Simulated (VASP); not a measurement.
Here is a VASP 6.6.1 calculation.

INCAR

```
SYSTEM = DyAgH2
PREC = Accurate ; ENCUT = 500
EDIFF = 1E-6 ; ISMEAR = 0
SIGMA = 0.2 ; LREAL = .False.
LASPH = .True. ; NELM = 200
ALGO = Normal ; ISIF = 2
LWAVE = .False. ; LCHARG = .True.
GGA = PE ; LELF = .True.
LVHAR = .True. ; NBANDS = 19
GGA_COMPAT = .False. ; LMAXMIX = 6
```

KPOINTS

```
Automatic mesh
0
Gamma
  5 5 4
  0 0 0
```

Contents of POSCAR:

```
DyAgH2
1.0
    3.4912513040      0.0000000000      0.0000000000
    0.0000000000      3.4912513040      0.0000000000
    0.0000000000      0.0000000000      6.1095551525
Dy Ag H
1 1 2
Direct
    0.5000000000      0.5000000000      0.1228017564
    0.5000000000      0.5000000000      0.6512137919
    0.5000000000      0.0000000000      0.2970134708
    0.0000000000      0.5000000000      0.2970134708
```

Potentials or basis: VASP PAW PBE potentials, release 64 (Dy_3, Ag, H), 4f in core.

The run is started by

```console
$ cat potpaw_PBE.64/Dy_3/POTCAR potpaw_PBE.64/Ag/POTCAR potpaw_PBE.64/H/POTCAR > POTCAR
$ mpirun -np 1 vasp_std > vasp.out
```

(1) Predict the pressure.

(2) Predict the largest force.

(3) What does it give for the band gap on the k mesh?

Answers

(1) 0.3 GPa.

(2) 0.044 eV/Å.

(3) zero (bands 11 and 12 overlap by 0.18 eV).

Caveat: spin-orbit coupling is left out, which moves the levels of the heavy elements; the 4f electrons are frozen in the core, so they carry no moment and show no levels.

Timing: the PBE single point behind this (4 atoms in its input) took 47 s of wall time on one MPI rank of Intel Xeon 8259CL. The host was shared with other jobs.
